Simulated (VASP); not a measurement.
TaNbZn2, 4 atoms in the cell. Symmetry: P4/mmm, No. 123, tetragonal system. Conventional cell: a = 4.018 Å, b = 4.018 Å, c = 3.994 Å, α = 90.00°, β = 90.00°, γ = 90.00°. Ta (site symmetry 4/mmm) has 8 Zn at 2.83 Å and 4 Nb at 2.84 Å within 3.7 Å. Nb (site symmetry 4/mmm) has 8 Zn at 2.83 Å and 4 Ta at 2.84 Å within 3.7 Å. Zn (site symmetry mmm) has 4 Ta at 2.83 Å and 4 Nb at 2.83 Å and 4 Zn at 2.84 Å within 3.7 Å. 

| Quantity | Value |
| --- | --- |
| Program | VASP 6.6.1 |
| Task | single point |
| Functional | LDA |
| Potentials or basis | VASP PAW LDA potentials, release 64 (Ta_pv, Nb_sv, Zn) |
| Cutoff | 520 eV |
| k mesh | 12 × 12 × 12 |
| Occupations | gaussian, width 0.1 eV |
| Spin | no spin polarisation |
| Dipole correction | no |
| Further INCAR settings | ALGO = Fast; EDIFF = 1e-06; NBANDS = 32 |

Potentials or basis: VASP PAW LDA potentials, release 64 (Ta_pv, Nb_sv, Zn).

The run is started by

```bash
$ cat potpaw_LDA.64/Ta_pv/POTCAR potpaw_LDA.64/Nb_sv/POTCAR potpaw_LDA.64/Zn/POTCAR > POTCAR
$ mpirun -np 1 vasp_std > vasp.out
```

Hardware: 1 thread of AMD EPYC 7R13 (shared host).

How long does it take, and how much memory?

Run time: 18 min on 1 thread of AMD EPYC 7R13, on a shared host, peak memory 0.47 GiB. Counts: scf iterations 24, k points 196.
